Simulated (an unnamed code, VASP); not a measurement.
Given: the input of a run of VASP 6.6.1 on CuO.

File INCAR:

```
PREC = Accurate
ENCUT = 520
EDIFF = 1E-6
ISMEAR = -1
SIGMA = 0.05
LREAL = F
LASPH = T
NELM = 80
ALGO = Normal
ISIF = 2
LWAVE = F
LCHARG = F
NBANDS = 25
```

File KPOINTS:

```
regular mesh
0
Gamma
  9 9 5
```

The input POSCAR:

```
CuO
1.0
    2.8207191443      0.0000000000      0.0000000000
    0.0382751310      2.8205021813      0.0000000000
    0.0171382374      0.0168928653      5.0706699737
Cu O
2 2
Direct
    0.0000000000      0.5000000000      0.0000000000
    0.5000000000      0.0000000000      0.5000000000
    0.9984239700      0.0016717800      0.7498871000
    0.0015760300      0.9983282200      0.2501129000
```

Potentials or basis: VASP PAW LDA potentials, release 64 (Cu, O).

Run with:

```console
$ cat potpaw_LDA.64/Cu/POTCAR potpaw_LDA.64/O/POTCAR > POTCAR
$ mpirun -np 1 vasp_std > vasp.out
```

Task: Translate it to the unnamed code. Potentials there: all-electron LAPW, scalar-relativistic.

Result: As run (the cutoff follows the program's own potentials):

Contents of input.yaml:

```yaml
crystal:
  lattice:
    - [2.8207191443, 0.0, 0.0]
    - [0.038275131, 2.8205021813, 0.0]
    - [0.0171382374, 0.0168928653, 5.0706699737]
  atoms:
    - { symbol: Cu, position: [0.0, 0.5, 0.0] }
    - { symbol: Cu, position: [0.5, 0.0, 0.5] }
    - { symbol: O, position: [0.99842397, 0.00167178, 0.7498871] }
    - { symbol: O, position: [0.00157603, 0.99832822, 0.2501129] }
kpoints:
  mp_grid: { grid: [9, 9, 5] }
scf:
  occupations: { method: fermi_dirac, width: 0.05 }
hamiltonian:
  xc: lda
  pseudopotentials: { kind: all_electron, lapw: { basis_error: 0.002 } }
output:
  forces: true
  stress: true
  eigenvalues: true
```

Potentials or basis: all-electron LAPW, scalar-relativistic.

Launch:

```bash
$ dft run input.yaml --threads 2 --pin off --max-ram 8192MiB --backend cpu --events-out ev --progress --plain --runs-dir out
```

Both were run:

|  | VASP | unnamed code | unnamed code less VASP |
| --- | --- | --- | --- |
| gap on the k mesh at the Fermi level (eV) | none | none | - |
| pressure (GPa) | 3.7 | 2.9 | -0.84 |
| traceless stress, the component that is largest in VASP (GPa) | -0.59 | -0.92 | -0.331 |
| rms of the force components (eV/Å) | 0.005 | 0.005 | -0.0001 |

LDA's correlation is that of Perdew and Zunger in VASP and of Perdew and Wang (1992) in the unnamed code. Atom by atom the forces differ by 0.001 eV/Å (rms over components). A gap of «none» marks a metal or a gap that the smearing closes. The unnamed code ran all-electron here, and VASP with PAW potentials.

Time and hardware:

- unnamed code: 76 s of wall time on 2 threads of an Arm Neoverse V1, started by `dft run input.yaml --threads 2 --pin off --max-ram 8192MiB --backend cpu --events-out ev --progress --plain --runs-dir out`.

Each time is that of a single run on a host shared with other jobs, which can slow it. A time includes anything else that the run computed. The unnamed code was a development build. These times show the scale of the cost.
